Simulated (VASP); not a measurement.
# H4C in VASP: single point with r2SCAN+D3(BJ)

Aim: the single point of H4C with r2SCAN+D3(BJ).

Program: VASP 6.6.1. These are calculated values, not measurements. Logs are shortened: lines on timing, memory, paths and dates and some standing lists are left out, and cuts for length are marked.

## Step 1: The cell of the first run

The cell holds a disordered packing, 40 atoms: a = 8.685 Å, b = 8.685 Å, c = 8.685 Å, α = 90.00°, β = 90.00°, γ = 90.00°.

## Step 2: Single point, r2SCAN+D3(BJ)

File POSCAR:

```
H4C
1.0
    8.6854290000      0.0000000000      0.0000000000
    0.0000000000      8.6854290000      0.0000000000
    0.0000000000      0.0000000000      8.6854290000
C H
8 32
Direct
    0.3887775722      0.2686683640      0.9708213607
    0.7756093568      0.1306210666      0.3378186616
    0.0082436918      0.8490887439      0.2061383496
    0.9944356232      0.5890209914      0.6673475772
    0.6503075438      0.4495690426      0.5217013460
    0.0148985157      0.3121780168      0.9507072132
    0.7382594458      0.9317904734      0.8100808837
    0.2846836927      0.0693345142      0.2985229630
    0.3982301853      0.3929915264      0.9970952500
    0.2900259734      0.2257113609      1.0352050544
    0.4966478915      0.2259876858      1.0147455008
    0.3772410091      0.2528257384      0.8497680425
    0.7462383263      0.1068571282      0.2149922589
    0.6911460562      0.0727655479      0.4055527942
    0.7630020348      0.2487499466      0.3774827933
    0.8846540568      0.0780042068      0.3699759678
    0.0872956304      0.8140300266      0.2971989064
   -0.1109904876      0.8363893136      0.2454570753
    0.0287262725      0.7794779049      0.1019523618
    0.0224398818      0.9777985635      0.1797262979
    1.1195992737      0.5695170613      0.6565939345
    0.9509029433      0.6259218744      0.5560001699
    0.9725599046      0.6764778113      0.7575561322
    0.9319401494      0.4893828503      0.7105118239
    0.7552764521      0.3800042577      0.5314878517
    0.6273150123      0.4997335192      0.4047583602
    0.6649642752      0.5480903707      0.5988650647
    0.5527188122      0.3695960211      0.5424832786
   -0.0053768213      0.3012977252      0.8305174103
    0.0544014579      0.1915506995      0.9913269684
   -0.0983371115      0.3336737886      0.9966462221
    0.0949175913      0.3977926709      0.9749777472
    0.6275798236      0.9876311233      0.8106795876
    0.8298956793      1.0025756932      0.8483518776
    0.7650974984      0.9013371706      0.6926658430
    0.7272755324      0.8300453553      0.8777804758
    0.3507598761      0.1540741396      0.3602585434
    0.2196322139      0.0053998484      0.3840570224
    0.3556531289     -0.0060791470      0.2282213118
    0.1929438373      0.1118424893      0.2265403355
```

File INCAR.step1:

```
SYSTEM = H4C
ALGO = Normal
EDIFF = 1E-5
ENCUT = 580
GGA = PE
GGA_COMPAT = .False.
ISMEAR = -1
LASPH = .True.
LCHARG = .False.
LREAL = Auto
LWAVE = .True.
NBANDS = 58
NELM = 120
PREC = Accurate
SIGMA = 0.02
```

File INCAR.step2:

```
SYSTEM = H4C
ALGO = Normal
EDIFF = 1E-6
ENCUT = 580
GGA_COMPAT = .False.
ISIF = 2
ISMEAR = -1
ISTART = 1
IVDW = 12
LASPH = .True.
LCHARG = .False.
LMIXTAU = .True.
LREAL = Auto
LWAVE = .False.
METAGGA = R2SCAN
NBANDS = 58
NELM = 120
PREC = Accurate
SIGMA = 0.02
VDW_A1 = 0.49484001
VDW_A2 = 5.73083694
VDW_S6 = 1.0
VDW_S8 = 0.78981345
```

File KPOINTS:

```
k-points
0
Gamma
  1 1 1
  0 0 0
```

Potentials or basis: VASP PAW PBE potentials, release 64 (C, H).

On the command line:

```sh
cat potpaw_PBE.64/C/POTCAR potpaw_PBE.64/H/POTCAR > POTCAR
cp INCAR.step1 INCAR
mpirun -np 1 vasp_gam > vasp.out
cp INCAR.step2 INCAR
mpirun -np 1 vasp_gam > vasp.out
```

OUTCAR:

```text
SYSTEM = H4C
   EDIFF = 1E-6
   ENCUT = 580
   ISIF = 2
   ISMEAR = -1
   ISTART = 1
   IVDW = 12
   LASPH = .True.
   LREAL = Auto
   METAGGA = R2SCAN
   NELM = 120
   PREC = Accurate
 IVDW          = 12

 ion  position               nearest neighbor table
   1  0.389  0.269  0.971-  12 1.07  11 1.08  10 1.09   9 1.11
   2  0.776  0.131  0.338-  14 1.07  15 1.09  16 1.09  13 1.12
   3  0.008  0.849  0.206-  17 1.09  18 1.10  19 1.10  20 1.15
   4  0.994  0.589  0.667-  22 1.09  24 1.09  21 1.10  23 1.11
   5  0.650  0.450  0.522-  27 1.09  25 1.10  28 1.11  26 1.12
   6  0.015  0.312  0.951-  32 1.04  29 1.06  31 1.08  30 1.16
   7  0.738  0.932  0.810-  34 1.06  36 1.07  33 1.08  35 1.08
   8  0.285  0.069  0.299-  37 1.08  40 1.08  38 1.09  39 1.09
   9  0.398  0.393  0.997-   1 1.11
  10  0.290  0.226  0.035-   1 1.09
  11  0.497  0.226  0.015-   1 1.08
  12  0.377  0.253  0.850-   1 1.07
  13  0.746  0.107  0.215-   2 1.12
  14  0.691  0.073  0.406-   2 1.07
[... 24 lines left out ...]
  39  0.356  0.994  0.228-   8 1.09
  40  0.193  0.112  0.227-   8 1.08

  LATTYP: Found a simple cubic cell.
 ALAT       =     8.6854290000

  Lattice vectors:

 A1 = (   8.6854290000,   0.0000000000,   0.0000000000)
 A2 = (   0.0000000000,   8.6854290000,   0.0000000000)
 A3 = (   0.0000000000,   0.0000000000,   8.6854290000)

Analysis of symmetry for initial positions (statically):
=====================================================================
 Subroutine PRICEL returns:
 Original cell was already a primitive cell.

 Routine SETGRP: Setting up the symmetry group for a
 simple cubic supercell.

 Subroutine GETGRP returns: Found  1 space group operations
 (whereof  1 operations were pure point group operations)
 out of a pool of 48 trial point group operations.

The static configuration has the point symmetry C_1 .

Analysis of symmetry for dynamics (positions and initial velocities):
=====================================================================
 Subroutine PRICEL returns:
 Original cell was already a primitive cell.

 Routine SETGRP: Setting up the symmetry group for a
 simple cubic supercell.

 Subroutine GETGRP returns: Found  1 space group operations
 (whereof  1 operations were pure point group operations)
 out of a pool of 48 trial point group operations.

The dynamic configuration has the point symmetry C_1 .

 Subroutine INISYM returns: Found  1 space group operations
 (whereof  1 operations are pure point group operations),
[... 153 lines left out ...]
   NFREE  =      0    steps in history (QN), initial steepest desc. (CG)
   ISIF   =      2    stress and relaxation
   ISYM   =      2    0-nonsym 1-usesym 2-fastsym
   POTIM  = 0.5000    time-step for ionic-motion
   TEBEG  =    0.0;   TEEND  =   0.0 temperature during run
   PSTRESS=    0.0 pullay stress
   NELECT =      64.0000    total number of electrons
   NUPDOWN=      -1.0000    fix difference up-down
   EMIN   =  10.00;   EMAX   =-10.00  energy-range for DOS
   EFERMI =   0.00;   METHOD = LEGACY
   ISMEAR =    -1;   SIGMA  =   0.02  broadening in eV -4-tet -1-fermi 0-gaus
   EFERMI_NEDOS =   21; number of points for ismear=-14 and -15
   IALGO  =     38    algorithm
   IMIX   =      4    mixing-type and parameters
     AMIX     =   0.40;   BMIX     =  1.00
     AMIX_MAG =   1.60;   BMIX_MAG =  1.00
  volume/ion in A,a.u.               =      16.38       110.54
  Fermi-wavevector in a.u.,A,eV,Ry     =   0.753952  1.424762  7.734140  0.568443
  Thomas-Fermi vector in A             =   1.851508
   LORBIT       =      0    0 simple, 1 ext, 2 COOP (PROOUT), +10 PAW based schemes
   METAGGA = R2SCAN    functional components
   LHFCALC =     F    Hartree Fock is set to
   AEXX    =    0.0000 exact exchange contribution
   IVDW    =    12    specifies the selected vdW correction
   LEPSILON=     F    determine dielectric tensor
   LRPA    =     F    only Hartree local field effects (RPA)
 non-spin polarized calculation
  energy-cutoff  :      580.00
  volume of cell :      655.20
 maximum number of plane-waves:     10360
 NGX is ok and might be reduce to    70

 number of electron      64.0000003 magnetization

 Free energy of the ion-electron system (eV)
  ---------------------------------------------------
  ext. energy  EPLUGINS =         0.00000000
  ---------------------------------------------------
  free energy    TOTEN  =      -198.87552192 eV

  energy without entropy =     -198.87552192  energy(sigma->0) =     -198.87552192

 E-fermi :  -6.7191     XC(G=0):  -4.3847

 val. band max:       -7.2252262784   @ k =   0.0000   0.0000   0.0000
 cond. band min:       0.5282098141   @ k =   0.0000   0.0000   0.0000
 fundamental gap:      7.7534360925
 Fermi energy:        -6.7190533458

 k-point     1 :       0.0000    0.0000    0.0000
  band No.  band energies     occupation
      1     -16.8110      2.00000
      2     -16.6588      2.00000
      3     -16.6281      2.00000
      4     -16.5950      2.00000
      5     -16.3799      2.00000
      6     -16.3431      2.00000
[... 36 lines left out ...]
     43       3.5623      0.00000
     44       3.8186      0.00000
 [bands above 44 left out]

------------------------ aborting loop because EDIFF is reached ----------------------------------------

 Edisp (eV)   -0.40276

 E8    (eV) :    -0.0601

  FORCE on cell =-STRESS in cart. coord.  units (eV):
  Direction    XX          YY          ZZ          XY          YZ          ZX
  --------------------------------------------------------------------------------------
  -------------------------------------------------------------------------------------
  Total       1.91191    -0.12263     0.79972     1.34801     0.58629    -0.40306
  in kB       4.67524    -0.29988     1.95559     3.29631     1.43368    -0.98560
  external pressure =        2.11 kB  Pullay stress =        0.00 kB

 VOLUME and BASIS-vectors are now :
 -----------------------------------------------------------------------------
  energy-cutoff  :      580.00
  volume of cell :      655.20
      direct lattice vectors                 reciprocal lattice vectors
     8.685429000  0.000000000  0.000000000     0.115135361  0.000000000  0.000000000
     0.000000000  8.685429000  0.000000000     0.000000000  0.115135361  0.000000000
     0.000000000  0.000000000  8.685429000     0.000000000  0.000000000  0.115135361

 POSITION                                       TOTAL-FORCE (eV/Angst)
 -----------------------------------------------------------------------------------
      3.37670      2.33350      8.43200         0.099000      1.317511      1.216283
      6.73650      1.13450      2.93410        -0.246940     -0.291119     -0.441082
      0.07160      7.37470      1.79040        -0.246100      1.248451     -0.591264
      8.63710      5.11590      5.79620         0.257939      0.472293      0.692353
      5.64820      3.90470      4.53120        -0.444755      0.052693     -0.707696
      0.12940      2.71140      8.25730        -0.929985     -3.336226      0.463365
[... 32 lines left out ...]
      3.08900      8.63263      1.98220         0.122164     -0.070540      0.188314
      1.67580      0.97140      1.96760         0.166641      0.796564     -0.213154
 -----------------------------------------------------------------------------------
    total drift:                                0.001948     -0.001693      0.000212

  FREE ENERGIE OF THE ION-ELECTRON SYSTEM (eV)
  ---------------------------------------------------
  free  energy   TOTEN  =      -199.2782841509 eV

  energy  without entropy=     -199.2782841509  energy(sigma->0) =     -199.27828415
```

OUTCAR.step1:

```text
SYSTEM = H4C
   EDIFF = 1E-5
   ENCUT = 580
   GGA = PE
   ISMEAR = -1
   LASPH = .True.
   LREAL = Auto
   NELM = 120
[... 360 lines left out ...]
      0.12940      2.71140      8.25730        -0.889059     -3.284273      0.511419
[... 32 lines left out ...]
      3.08900      8.63263      1.98220         0.249387     -0.194006      0.069774
      1.67580      0.97140      1.96760        -0.010307      0.840171     -0.345078
 -----------------------------------------------------------------------------------
    total drift:                                0.001584     -0.001235     -0.000237

  FREE ENERGIE OF THE ION-ELECTRON SYSTEM (eV)
  ---------------------------------------------------
  free  energy   TOTEN  =      -191.1728257296 eV

  energy  without entropy=     -191.1728257296  energy(sigma->0) =     -191.17282573
```

Wall time 7.2 min (1 thread of Intel Xeon (Emerald Rapids), shared host); peak memory 0.77 GiB.

What came out:

```yaml
Free_energy: -199.2783 eV
Pressure: 0.2 GPa
Largest_force: 3.494 eV/Å
Band_gap_on_the_k_mesh: 7.75 eV
Dispersion_energy_per_atom: -0.010 eV
```

Forces in eV/Å, atoms in the order of the input:
```
C    0.099  1.318  1.216
C   -0.247 -0.291 -0.441
C   -0.246  1.248 -0.591
C    0.258  0.472  0.692
C   -0.445  0.053 -0.708
C   -0.930 -3.336  0.463
C   -0.505 -0.244 -0.809
C   -0.531 -0.614  0.361
H   -0.311 -0.257 -0.339
H    0.426 -0.139 -0.238
H    0.233 -0.685  0.006
H   -0.074 -0.196 -0.748
H    0.396  0.529  0.769
H   -0.766 -0.728  0.442
H    0.464 -0.056 -0.813
H    0.127  0.364 -0.168
H   -0.084  0.078 -0.126
H    0.212 -0.238 -0.123
H   -0.106  0.285  0.344
H   -0.052 -1.880  0.209
H   -0.522 -0.140  0.218
H   -0.178  0.067  0.059
H    0.265 -0.020 -0.621
H    0.267 -0.175 -0.437
H   -0.213  0.460 -0.370
H    0.673 -0.594  0.680
H   -0.573 -0.357  0.243
H    0.351  0.749  0.440
H    0.258 -0.053 -1.027
H   -0.490  1.809 -0.372
H   -0.217  0.245  0.582
H    1.108  1.205  0.440
H   -0.230  0.522  0.078
H    0.572  0.730  0.644
H   -0.012 -0.276 -0.390
H    0.166 -0.713  0.487
H    0.227  0.532 -0.244
H    0.341 -0.400  0.217
H    0.122 -0.071  0.188
H    0.167  0.797 -0.213
```

Stress tensor (GPa, compression positive):
```
 0.47  0.33 -0.10
 0.33 -0.03  0.14
-0.10  0.14  0.20
```

Caveat: the k points lie up to 0.72 Å⁻¹ apart; the atoms stand as in a frame of molecular dynamics; the PAW data sets were made with another functional, which shifts forces and pressure a little.
